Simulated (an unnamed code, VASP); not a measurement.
**P in VASP and in the unnamed code**

File INCAR:

```
PREC     = Accurate       # precision mode
ENCUT    = 520            # plane-wave cutoff, eV
EDIFF    = 1E-6           # SCF threshold, eV
ISMEAR   = 0              # smearing method
SIGMA    = 0.03           # smearing width, eV
LREAL    = False          # projectors in reciprocal space
LASPH    = True           # aspherical terms in the spheres
NELM     = 100            # most SCF steps
ALGO     = Normal         # electronic algorithm
ISIF     = 2              # what is computed and relaxed
LWAVE    = False          # write WAVECAR
LCHARG   = True           # write CHGCAR
GGA      = PE             # functional
LELF     = True           # ELF
LVHAR    = True         
NBANDS   = 30             # bands
```

The input KPOINTS:

```
regular mesh
0
Gamma
  10 7 3
```

File POSCAR:

```
P
1.0
   -3.3104324909      0.0000000000      0.0000000000
    0.0000000000      0.0000000000     -4.5577726732
   -0.3310432491    -11.2854350009      0.0000000000
P
8
Direct
   -0.0844070786      0.0862797555      0.8440707859
    0.4655929214      0.0862797555      0.3440707859
   -0.0344070786      0.4137202445      0.3440707859
    0.4155929214      0.4137202445      0.8440707859
   -0.0655929214      0.9137202445      0.6559292141
    0.4844070786      0.9137202445      0.1559292141
   -0.0155929214      0.5862797555      0.1559292141
    0.4344070786      0.5862797555      0.6559292141
```

Input for the unnamed code:

```yaml
crystal:
  lattice:
    - [-3.3104324909, 0.0, 0.0]
    - [0.0, 0.0, -4.5577726732]
    - [-0.3310432491, -11.2854350009, 0.0]
  atoms:
    - { symbol: P, position: [-0.0844070786, 0.0862797555, 0.8440707859] }
    - { symbol: P, position: [0.4655929214, 0.0862797555, 0.3440707859] }
    - { symbol: P, position: [-0.0344070786, 0.4137202445, 0.3440707859] }
    - { symbol: P, position: [0.4155929214, 0.4137202445, 0.8440707859] }
    - { symbol: P, position: [-0.0655929214, 0.9137202445, 0.6559292141] }
    - { symbol: P, position: [0.4844070786, 0.9137202445, 0.1559292141] }
    - { symbol: P, position: [-0.0155929214, 0.5862797555, 0.1559292141] }
    - { symbol: P, position: [0.4344070786, 0.5862797555, 0.6559292141] }
basis:
  ecutwfc: 420
kpoints:
  mp_grid: { grid: [10, 7, 3] }
hamiltonian:
  xc: pbe
scf:
  occupations: { method: gaussian, width: 0.03 }
output:
  forces: true
  stress: true
  eigenvalues: true
```

Alike in both runs: task single point; functional PBE; k mesh 10 × 7 × 3; occupations gaussian, width 0.03 eV; no spin polarisation.

|  | VASP | unnamed code |
| --- | --- | --- |
| version | VASP 6.6.1 | unnamed code |
| potentials or method | VASP PAW PBE potentials, release 64 (P) | scalar-relativistic, plane waves, PAW |
| plane-wave cutoff (eV) | 520 | 420 |
| valence electrons in the cell | 40 | 40 |

```tsv
	VASP	unnamed code	unnamed code less VASP
gap on the k mesh at the Fermi level (eV)	0.13	0.11	-0.016
least direct gap on the mesh (eV)	0.13	0.11	-0.016
pressure (GPa)	-0.3	0.0	+0.31
traceless stress, the component that is largest in VASP (GPa)	-0.14	-0.14	0.000
rms of the force components (eV/Å)	0.032	0.005	-0.0266
```

Atom by atom the forces differ by 0.030 eV/Å (rms over components).

How long it took:

|  | VASP | unnamed code |
| --- | --- | --- |
| wall time | not given | 16 s |
| run on | 1 core | 2 threads |
| processor | Intel Xeon 8259CL | Intel Xeon Platinum 8259CL (Skylake/Cascade Lake) |
| launch command | `mpirun -np 1 vasp_std > vasp.out` | `dft run input.yaml --threads 2 --pin off --max-ram 5120MiB --backend cpu --events-out ev --progress --plain --runs-dir out` |

Each run was timed once on a shared host, so it is rough. A time includes anything else that the run computed. The unnamed code was a development build. These times show the scale of the cost.
